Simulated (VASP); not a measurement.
A run of VASP 6.6.1 is set up as follows.

The input INCAR:

```
SYSTEM = CaB15N16
ALGO = Normal ; EDIFF = 1E-7
ENCUT = 520 ; GGA = PE
ISIF = 2 ; ISMEAR = 0
LASPH = .True. ; LCHARG = .True.
LELF = .True. ; LREAL = Auto
LVHAR = .True. ; LWAVE = .False.
NBANDS = 90 ; NELECT = 136.0
NELM = 100 ; PREC = Accurate
SIGMA = 0.01
```

File KPOINTS:

```
Automatic mesh
0
Gamma
  1 1 1
  0.25 0.25 0.25
```

POSCAR

```
CaB15N16
1.0
   -3.6241103800      3.6241103800     -3.6241103800
    3.6241103800      3.6241103800      3.6241103800
    3.6241103800     -3.6241103800     -3.6241103800
B Ca N
15 1 16
Direct
   -0.0137227725     -0.0137227725     -0.0101202413
    0.0036025311      0.2500000000      0.7637227725
    0.0036025311      0.5137227725      0.5000000000
   -0.0137227725      0.7398797587      0.2362772275
    0.2500000000      0.0036025311      0.7637227725
    0.2500000000      0.5137227725      0.2536025311
    0.2500000000      0.7500000000      0.0000000000
    0.5137227725      0.0036025311      0.5000000000
    0.5137227725      0.2500000000      0.2536025311
    0.4963974689      0.4963974689      0.0101202413
    0.4963974689      0.7601202413      0.7463974689
    0.7398797587     -0.0137227725      0.2362772275
    0.7500000000      0.2500000000      0.0000000000
    0.7601202413      0.4963974689      0.7463974689
    0.7500000000      0.7500000000      0.5000000000
    0.2500000000      0.2500000000      0.5000000000
   -0.0625793410     -0.0625793410      0.1874206590
   -0.0054729956      0.2500000000      0.0067598823
    0.0122328779      0.5054729956      0.7554729956
   -0.0054729956      0.7567598823      0.5000000000
    0.2500000000     -0.0054729956      0.0067598823
    0.2500000000      0.2500000000      0.8125793410
    0.2500000000      0.5625793410      0.5000000000
    0.2500000000      0.7567598823      0.2445270044
    0.5054729956      0.0122328779      0.7554729956
    0.5625793410      0.2500000000      0.5000000000
    0.5054729956      0.5054729956      0.2622328779
    0.4877671221      0.7432401177     -0.0067598823
    0.7567598823     -0.0054729956      0.5000000000
    0.7567598823      0.2500000000      0.2445270044
    0.7432401177      0.4877671221     -0.0067598823
    0.7432401177      0.7432401177      0.7377671221
```

Potentials or basis: VASP PAW PBE potentials, release 64 (B, Ca_sv, N).

Launch:

```bash
$ cat potpaw_PBE.64/B/POTCAR potpaw_PBE.64/Ca_sv/POTCAR potpaw_PBE.64/N/POTCAR > POTCAR
$ mpirun -np 1 vasp_std > vasp.out
```

Question: Predict the largest force.

Answer: 0.067 eV/Å.

Forces on the atoms (eV/Å):
```
B   -0.015  0.010  0.015
B    0.015 -0.015  0.010
B    0.015 -0.010  0.015
B   -0.015 -0.015 -0.010
B   -0.010 -0.015 -0.015
B   -0.010  0.015  0.015
B    0.000  0.000  0.000
B   -0.015 -0.010 -0.015
B   -0.015  0.015  0.010
B    0.015  0.010 -0.015
B    0.015  0.015 -0.010
B    0.010 -0.015  0.015
B    0.000  0.000  0.000
B    0.010  0.015 -0.015
B    0.000  0.000  0.000
Ca   0.000  0.000  0.000
N   -0.038 -0.038  0.038
N   -0.011  0.011 -0.005
N   -0.005 -0.011  0.011
N   -0.011  0.005 -0.011
N    0.005  0.011  0.011
N    0.038 -0.038 -0.038
N    0.038  0.038  0.038
N    0.005 -0.011 -0.011
N   -0.011 -0.011  0.005
N   -0.038  0.038 -0.038
N   -0.011 -0.005  0.011
N   -0.005  0.011 -0.011
N    0.011  0.005  0.011
N    0.011 -0.011 -0.005
N    0.011  0.011  0.005
N    0.011 -0.005 -0.011
```

Caveat: the k points lie up to 1.23 Å⁻¹ apart, too coarse for converged energies, forces and pressures; the cell carries a net charge on a neutralising background, which shifts energy and pressure.

Cost: the PBE single point behind this (32 atoms in its input) needed 51 s of wall time on one MPI rank of Intel Xeon Platinum 8488C (Sapphire Rapids). The host was shared with other jobs, which can slow a run.
